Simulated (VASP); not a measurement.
# Hf (P6_3/mmc) in VASP: single point with PBE

Aim: the single point of Hf with PBE.

All numbers are computed with VASP 6.6.1; they aren't measurements. Logs are shortened: lines on timing, memory, paths and dates and some standing lists are left out, and cuts for length are marked.

## (1) The cell of the first run

It takes space group P6_3/mmc (No. 194, hexagonal). The conventional cell has a = 3.205 Å, b = 3.205 Å, c = 5.067 Å, α = 90.00°, β = 90.00°, γ = 120.00°. Within 4.1 Å of Hf (site symmetry -6m2) lie 12 Hf at 3.14 to 3.21 Å.

## (2) Single point, PBE

INCAR

```
ALGO     = Normal         # electronic algorithm
EDIFF    = 1E-6           # SCF threshold, eV
ENCUT    = 500            # plane-wave cutoff, eV
GGA      = PE             # functional
GGA_COMPAT= False        
ISIF     = 2              # what is computed and relaxed
ISMEAR   = 0              # smearing method
LASPH    = True           # aspherical terms in the spheres
LCHARG   = True           # write CHGCAR
LELF     = True           # ELF
LREAL    = False          # projectors in reciprocal space
LVHAR    = True         
LWAVE    = False          # write WAVECAR
NBANDS   = 17             # bands
NELM     = 120            # most SCF steps
PREC     = Accurate       # precision mode
SIGMA    = 0.1            # smearing width, eV
```

KPOINTS

```
k-points
0
Gamma
  15 15 8
```

POSCAR

```
Hf
1.0
    3.2050008920      0.0000000000      0.0000000000
   -1.6025004460      2.7756121916      0.0000000000
    0.0000000000      0.0000000000      5.0665808647
Hf
2
Direct
    0.3333333333      0.6666666667      0.2500000000
    0.6666666667      0.3333333333      0.7500000000
```

Potentials or basis: VASP PAW PBE potentials, release 64 (Hf_pv).

The run is started by

```
> cat potpaw_PBE.64/Hf_pv/POTCAR > POTCAR
> mpirun -np 1 vasp_std > vasp.out
```

OUTCAR:

```text
EDIFF = 1E-6
   ENCUT = 500
   GGA = PE
   ISIF = 2
   ISMEAR = 0
   LASPH = True
   LREAL = False
   NELM = 120
   PREC = Accurate

 ion  position               nearest neighbor table
   1  0.333  0.667  0.250-   2 3.14   2 3.14   2 3.14   2 3.14   2 3.14   2 3.14
   2  0.667  0.333  0.750-   1 3.14   1 3.14   1 3.14   1 3.14   1 3.14   1 3.14

  LATTYP: Found a hexagonal cell.
 ALAT       =     3.2050008920
 C/A-ratio  =     1.5808360233

  Lattice vectors:

 A1 = (   3.2050008920,   0.0000000000,   0.0000000000)
 A2 = (  -1.6025004460,   2.7756121916,   0.0000000000)
 A3 = (   0.0000000000,   0.0000000000,   5.0665808647)

Analysis of symmetry for initial positions (statically):
=====================================================================
 Subroutine PRICEL returns:
 Original cell was already a primitive cell.

 Routine SETGRP: Setting up the symmetry group for a
 hexagonal supercell.

 Subroutine GETGRP returns: Found 24 space group operations
 (whereof 12 operations were pure point group operations)
 out of a pool of 24 trial point group operations.

The static configuration has the point symmetry D_3d.
 The point group associated with its full space group is D_6h.

Analysis of symmetry for dynamics (positions and initial velocities):
=====================================================================
 Subroutine PRICEL returns:
 Original cell was already a primitive cell.

 Routine SETGRP: Setting up the symmetry group for a
 hexagonal supercell.

 Subroutine GETGRP returns: Found 24 space group operations
 (whereof 12 operations were pure point group operations)
 out of a pool of 24 trial point group operations.

The dynamic configuration has the point symmetry D_3d.
 The point group associated with its full space group is D_6h.

 Subroutine INISYM returns: Found 24 space group operations
 (whereof 12 operations are pure point group operations),
 and found     1 'primitive' translations

----------------------------------------------------------------------------------------

                                     Primitive cell

  volume of cell :      45.0715

  direct lattice vectors                    reciprocal lattice vectors
     3.205000892  0.000000000  0.000000000     0.312012394  0.180140439  0.000000000
    -1.602500446  2.775612192  0.000000000     0.000000000  0.360280879  0.000000000
     0.000000000  0.000000000  5.066580865     0.000000000  0.000000000  0.197371763

  length of vectors
     3.205000892  3.205000892  5.066580865     0.360280879  0.360280879  0.197371763

  position of ions in fractional coordinates (direct lattice)
     0.333333333  0.666666667  0.250000000
     0.666666667  0.333333333  0.750000000

  ion indices of the primitive-cell ions
   primitive index   ion index
                 1           1
                 2           2

----------------------------------------------------------------------------------------

 KPOINTS: k-points

Automatic generation of k-mesh.
 Grid dimensions read from file:
 generate k-points for:   15   15    8

 Generating k-lattice:

  Cartesian coordinates                     Fractional coordinates (reciprocal lattice)
     0.020800826  0.012009363  0.000000000     0.066666667  0.000000000  0.000000000
     0.000000000  0.024018725  0.000000000     0.000000000  0.066666667  0.000000000
     0.000000000  0.000000000  0.024671470     0.000000000  0.000000000  0.125000000

  Length of vectors
     0.024018725  0.024018725  0.024671470

  Shift w.r.t. Gamma in fractional coordinates (k-lattice)
     0.000000000  0.000000000  0.000000000

 Subroutine IBZKPT returns following result:
 ===========================================

 Found    135 irreducible k-points:

 Following reciprocal coordinates:
            Coordinates               Weight
  0.000000  0.000000  0.000000      1.000000
  0.066667  0.000000  0.000000      6.000000
  0.133333  0.000000  0.000000      6.000000
  0.200000 -0.000000  0.000000      6.000000
  0.266667  0.000000  0.000000      6.000000
  0.333333  0.000000  0.000000      6.000000
[... 16 lines left out ...]
  0.333333  0.200000  0.000000     12.000000
  0.400000  0.200000  0.000000      6.000000
 [... further k-points ...]
   k-points           NKPTS =    135   k-points in BZ     NKDIM =    135   number of bands    NBANDS=     17
   number of dos      NEDOS =    301   number of ions     NIONS =      2
   total plane-waves  NPLWV =  23040
   dimension x,y,z NGX =    24 NGY =   24 NGZ =   40
   dimension x,y,z NGXF=    48 NGYF=   48 NGZF=   80
   ions per type =               2
   NGX,Y,Z   is equivalent  to a cutoff of  12.45, 12.45, 13.12 a.u.
   NGXF,Y,Z  is equivalent  to a cutoff of  24.90, 24.90, 26.25 a.u.
 SYSTEM =  unknown system
   PREC   = accura    normal or accurate (medium, high low for compatibility)
   ISTART =      0    job   : 0-new  1-cont  2-samecut
   ICHARG =      2    charge: 1-file 2-atom 10-const
   ISPIN  =      1    spin polarized calculation?
   LNONCOLLINEAR =      F non collinear calculations
   LSORBIT =      F    spin-orbit coupling
   LASPH  =      T    aspherical Exc in radial PAW
   ENCUT  =  500.0 eV  36.75 Ry    6.06 a.u.   5.84  5.84  9.24*2*pi/ulx,y,z
   NELM   =    120;   NELMIN=  2; NELMDL= -5     # of ELM steps
   EDIFF  = 0.1E-05   stopping-criterion for ELM
   LREAL  =      F    real-space projection
   EDIFFG = 0.1E-04   stopping-criterion for IOM
   NSW    =      0    number of steps for IOM
   IBRION =     -1    ionic relax: 0-MD 1-quasi-New 2-CG
   NFREE  =      0    steps in history (QN), initial steepest desc. (CG)
   ISIF   =      2    stress and relaxation
   ISYM   =      2    0-nonsym 1-usesym 2-fastsym
   POTIM  = 0.5000    time-step for ionic-motion
   TEBEG  =    0.0;   TEEND  =   0.0 temperature during run
   PSTRESS=    0.0 pullay stress
   NELECT =      20.0000    total number of electrons
   NUPDOWN=      -1.0000    fix difference up-down
   EMIN   =  10.00;   EMAX   =-10.00  energy-range for DOS
   EFERMI =   0.00;   METHOD = LEGACY
   ISMEAR =     0;   SIGMA  =   0.10  broadening in eV -4-tet -1-fermi 0-gaus
   EFERMI_NEDOS =   21; number of points for ismear=-14 and -15
   IALGO  =     38    algorithm
   IMIX   =      4    mixing-type and parameters
     AMIX     =   0.40;   BMIX     =  1.00
     AMIX_MAG =   1.60;   BMIX_MAG =  1.00
  volume/ion in A,a.u.               =      22.54       152.08
  Fermi-wavevector in a.u.,A,eV,Ry     =   1.248679  2.359661 21.214198  1.559200
  Thomas-Fermi vector in A             =   2.382755
   LORBIT       =      0    0 simple, 1 ext, 2 COOP (PROOUT), +10 PAW based schemes
   GGA     = PE    functional components
   LHFCALC =     F    Hartree Fock is set to
   AEXX    =    0.0000 exact exchange contribution
   IVDW    =     0    specifies the selected vdW correction
   LEPSILON=     F    determine dielectric tensor
   LRPA    =     F    only Hartree local field effects (RPA)
 non-spin polarized calculation
 Gauss-broadening in eV      SIGMA  =   0.10
  energy-cutoff  :      500.00
  volume of cell :       45.07
 maximum number of plane-waves:      1164
 NGX is ok and might be reduce to    24

 number of electron      20.0000005 magnetization

 Free energy of the ion-electron system (eV)
  ---------------------------------------------------
  ext. energy  EPLUGINS =         0.00000000
  ---------------------------------------------------
  free energy    TOTEN  =       -19.85373860 eV

  energy without entropy =      -19.84652905  energy(sigma->0) =      -19.85013383

 E-fermi :   4.8776     XC(G=0): -11.2500

 val. band max:        4.8543877768   @ k =   0.1333   0.0000   0.0000
 cond. band min:       4.9007456806   @ k =   0.1333   0.0667   0.2500
 fundamental gap:      0.0463579037
 Fermi energy:         4.8775999233

 k-point     1 :       0.0000    0.0000    0.0000
  band No.  band energies     occupation
      1     -26.2163      2.00000
      2     -25.4881      2.00000
      3     -25.4881      2.00000
      4     -25.3691      2.00000
      5     -25.3627      2.00000
      6     -25.3627      2.00000
[... 9 lines left out ...]
     16       7.4828      0.00000
     17      10.1602      0.00000

 k-point     2 :       0.0667    0.0000    0.0000
  band No.  band energies     occupation
      1     -26.2050      2.00000
      2     -25.5121      2.00000
      3     -25.4962      2.00000
      4     -25.3881      2.00000
      5     -25.3743      2.00000
      6     -25.3659      2.00000
[... 9 lines left out ...]
     16       7.3538      0.00000
     17      10.2672      0.00000

 k-point     3 :       0.1333    0.0000    0.0000
  band No.  band energies     occupation
      1     -26.1722      2.00000
      2     -25.5797      2.00000
      3     -25.5186      2.00000
      4     -25.4585      2.00000
      5     -25.3900      2.00000
      6     -25.3754      2.00000
[... 9 lines left out ...]
     16       7.3313      0.00000
     17      10.5083      0.00000

 k-point     4 :       0.2000   -0.0000    0.0000
  band No.  band energies     occupation
      1     -26.1208      2.00000
      2     -25.6795      2.00000
      3     -25.5590      2.00000
      4     -25.5504      2.00000
      5     -25.4161      2.00000
      6     -25.3903      2.00000
[... 9 lines left out ...]
     16       7.8954      0.00000
     17      10.7735      0.00000

 k-point     5 :       0.2667    0.0000    0.0000
  band No.  band energies     occupation
      1     -26.0554      2.00000
      2     -25.7941      2.00000
      3     -25.6702      2.00000
      4     -25.5856      2.00000
      5     -25.4522      2.00000
      6     -25.4083      2.00000
[... 9 lines left out ...]
     16       8.6341      0.00000
     17      10.9928      0.00000

 k-point     6 :       0.3333    0.0000    0.0000
  band No.  band energies     occupation
      1     -25.9830      2.00000
      2     -25.9035      2.00000
      3     -25.7728      2.00000
      4     -25.6184      2.00000
      5     -25.4966      2.00000
      6     -25.4262      2.00000
[... 9 lines left out ...]
     16       9.4795      0.00000
     17      11.1453      0.00000

 k-point     7 :       0.4000    0.0000    0.0000
  band No.  band energies     occupation
      1     -25.9885      2.00000
      2     -25.9138      2.00000
      3     -25.8506      2.00000
      4     -25.6434      2.00000
      5     -25.5437      2.00000
      6     -25.4405      2.00000
[... 9 lines left out ...]
     16      10.3285      0.00000
     17      11.2360      0.00000

 k-point     8 :       0.4667   -0.0000    0.0000
  band No.  band energies     occupation
      1     -26.0348      2.00000
      2     -25.8925      2.00000
      3     -25.8662      2.00000
      4     -25.6570      2.00000
      5     -25.5793      2.00000
      6     -25.4484      2.00000
[... 9 lines left out ...]
     16      11.1793      0.00000
     17      11.2770      0.00000
[... 203 lines left out ...]
      1     -25.9670      2.00000
      2     -25.8894      2.00000
      3     -25.8473      2.00000
      4     -25.6782      2.00000
      5     -25.5612      2.00000
      6     -25.4984      2.00000
[... 9 lines left out ...]
     16      10.9496      0.00000
     17      11.1367      0.00000

 k-point    20 :       0.4000    0.1333    0.0000
  band No.  band energies     occupation
      1     -26.0087      2.00000
      2     -25.8698      2.00000
      3     -25.8403      2.00000
      4     -25.7040      2.00000
      5     -25.5993      2.00000
      6     -25.5093      2.00000
[... 9 lines left out ...]
     16      10.9700      0.00000
     17      11.7495      0.00000

 k-point    21 :       0.2000    0.2000    0.0000
  band No.  band energies     occupation
      1     -25.9640      2.00000
      2     -25.8433      2.00000
      3     -25.8269      2.00000
      4     -25.6195      2.00000
      5     -25.5087      2.00000
      6     -25.4990      2.00000
[... 9 lines left out ...]
     16      10.2098      0.00000
     17      10.8054      0.00000

 k-point    22 :       0.2667    0.2000    0.0000
  band No.  band energies     occupation
      1     -25.9173      2.00000
      2     -25.8950      2.00000
      3     -25.8506      2.00000
      4     -25.6749      2.00000
      5     -25.5569      2.00000
      6     -25.5397      2.00000
[... 9 lines left out ...]
     16      10.7859      0.00000
     17      11.1090      0.00000

 k-point    23 :       0.3333    0.2000    0.0000
  band No.  band energies     occupation
      1     -25.9672      2.00000
      2     -25.8513      2.00000
      3     -25.8321      2.00000
      4     -25.7293      2.00000
      5     -25.6056      2.00000
      6     -25.5656      2.00000
[... 9 lines left out ...]
     16      10.7693      0.00000
     17      11.6478      0.00000

 k-point    24 :       0.4000    0.2000    0.0000
  band No.  band energies     occupation
      1     -25.9846      2.00000
      2     -25.8448      2.00000
      3     -25.8016      2.00000
      4     -25.7558      2.00000
      5     -25.6312      2.00000
      6     -25.5744      2.00000
[... 9 lines left out ...]
     16      10.7626      0.00000
     17      11.2149      0.00000

 [... further k-points ...]
[... 5 lines left out ...]
  --------------------------------------------------------------------------------------
  -------------------------------------------------------------------------------------
  Total       -0.1168710     -0.1168710     -0.1389742     -0.0000000      0.0000000      0.0000000
  in kB       -4.1544678     -4.1544678     -4.9401814     -0.0000000      0.0000000      0.0000000
  external PRESSURE =      -4.4163723 kB  Pullay stress =       0.0000000 kB

 VOLUME and BASIS-vectors are now :
 -----------------------------------------------------------------------------
  energy-cutoff  :      500.00
  volume of cell :       45.07
      direct lattice vectors                 reciprocal lattice vectors
     3.205000892  0.000000000  0.000000000     0.312012394  0.180140439  0.000000000
    -1.602500446  2.775612192  0.000000000     0.000000000  0.360280879  0.000000000
     0.000000000  0.000000000  5.066580865     0.000000000  0.000000000  0.197371763

 POSITION                                       TOTAL-FORCE (eV/Angst)
 -----------------------------------------------------------------------------------
     -0.00000      1.85041      1.26665        -0.000000      0.000000      0.000000
      1.60250      0.92520      3.79994         0.000000      0.000000      0.000000
 -----------------------------------------------------------------------------------
    total drift:                               -0.000000      0.000000     -0.000000

  FREE ENERGIE OF THE ION-ELECTRON SYSTEM (eV)
  ---------------------------------------------------
  free  energy   TOTEN  =       -19.8537386025 eV

  energy  without entropy=      -19.8465290480  energy(sigma->0) =      -19.85013383
```

Run time: 45 s. Hardware: 1 thread of Intel Xeon 8481C, shared host; peak memory 0.22 GiB.

Results:

| Quantity | Value |
| --- | --- |
| Free energy | -19.8537 eV |
| Pressure | -0.4 GPa |
| Band gap on the k mesh | zero (bands 10 and 11 overlap by 1.61 eV) |

Stress tensor (GPa, compression positive):
```
-0.42  0.00  0.00
 0.00 -0.42  0.00
 0.00  0.00 -0.49
```

Levels at points of the mesh, in eV from the Fermi level:
```
           k point  band 6  band 7  band 8  band 9  band 10  band 11  band 12  band 13  band 14  band 15
(0.00, 0.00, 0.00)  -30.24   -7.37   -3.69    0.61     1.17     1.17     1.45     1.98     1.98     2.61
(0.00, 0.00, 0.50)  -30.30   -5.40   -5.40    0.14     0.14     1.06     1.06     1.06     1.06     4.75
```

Caveat: spin-orbit coupling is left out, which moves the levels of the heavy elements.

The gap in the log of VASP goes by the Fermi energy; the results here count the filled bands.